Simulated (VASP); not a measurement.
Runs of VASP 6.6.1 on CuMo. The structure is that of space group P6_3/mmc (No. 194), or close to it. The cells are those of the table. The cell was generated, and may not be a known phase.

```tsv
task	cell	k mesh	cutoff (eV)	gap on the mesh (eV)	pressure (GPa)	relaxed volume (Å³/atom)
relaxation of cell and atoms	relaxed from a = 3.796, b = 3.796, c = 4.940 Å, angles 90.0, 90.0, 120.0°, 4 atoms	12 × 12 × 10	600	none	0.0	15.45
single point	a = 3.702, b = 3.702, c = 4.980 Å, angles 90.0, 90.0, 120.0°, 4 atoms	6 × 6 × 4	520	none	8.4	-
relaxation of cell and atoms	relaxed from a = 3.702, b = 3.702, c = 4.980 Å, angles 90.0, 90.0, 120.0°, 4 atoms	6 × 6 × 4	600	none	0.0	(a)
single point	a = 3.796, b = 3.796, c = 4.940 Å, angles 90.0, 90.0, 120.0°, 4 atoms	6 × 6 × 4	520	none	0.2	-
single point	a = 3.781, b = 3.781, c = 4.983 Å, angles 90.0, 90.0, 120.0°, 4 atoms	12 × 12 × 10	520	none	0.2	-
```

Alike in all rows: level PBE; potentials or basis VASP PAW PBE potentials, release 64 (Cu, Mo_sv); no spin polarisation; smearing gaussian 0.1 eV.

Q: Fill in the values left out.

A: (a) 15.44.

Caveats: the cell stands under pressure (at least some runs).

A k mesh can miss the band edges, and the runs leave out spin-orbit coupling on Mo.

A gap of «none» marks levels without a gap at the run's occupations.

Wall time of the runs with 4 atoms in the input: PBE single point (3 runs), 26 s to 2.3 min each; PBE cell relaxation (2 runs), 2.5 to 23 min each. They ran on one MPI rank of AMD EPYC 9755. Launch command: `mpirun -np 1 vasp_std > vasp.out`. The times give a sense of scale, and aren't a controlled comparison. The hosts were shared, so the times are rough.
